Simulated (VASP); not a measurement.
The system is PbSe.

```xyz
2
Lattice="0.0000 3.0887 3.0887 3.0887 0.0000 3.0887 3.0887 3.0887 0.0000" Properties=species:S:1:pos:R:3 pbc="T T T"
Pb    0.0000    0.0000    0.0000
Se    3.0887    3.0887    3.0887
```

Base run:

```yaml
Program: VASP 6.6.1
Functional: HSE06
Potentials_or_basis: VASP PAW PBE potentials, release 64 (Pb_d, Se)
Cutoff: 520 eV
k_mesh: 6 × 6 × 6
Occupations: gaussian, width 0.01 eV
Spin: no spin polarisation
```

Its results: band gap on the k mesh 0.80 eV; pressure -0.3 GPa.

**Question.** The run is repeated on the same cell with these changes: functional from HSE06 to PBE0; further incar settings from ALGO = Normal; EDIFF = 1e-06; NBANDS = 17 to ALGO = Normal; EDIFF = 1e-07; NBANDS = 17. What comes out?

**Answer.** Band gap on the k mesh 1.39 eV; pressure -0.3 GPa.

Caveats: the PAW data sets were made with another functional, which shifts forces and pressure a little; spin-orbit coupling is left out, which moves the levels of the heavy elements.

A k mesh can miss the band edges.

Wall times with 2 atoms in the input: HSE06 single point, 24 min; PBE0 single point, 26 min. They ran on 2 MPI ranks of Intel Xeon 6975P-C (Granite Rapids). Launch command: `mpirun -np 2 vasp_std > vasp.out`. The times give a sense of scale, and aren't a controlled comparison. The hosts were shared with other jobs, which can slow a run.
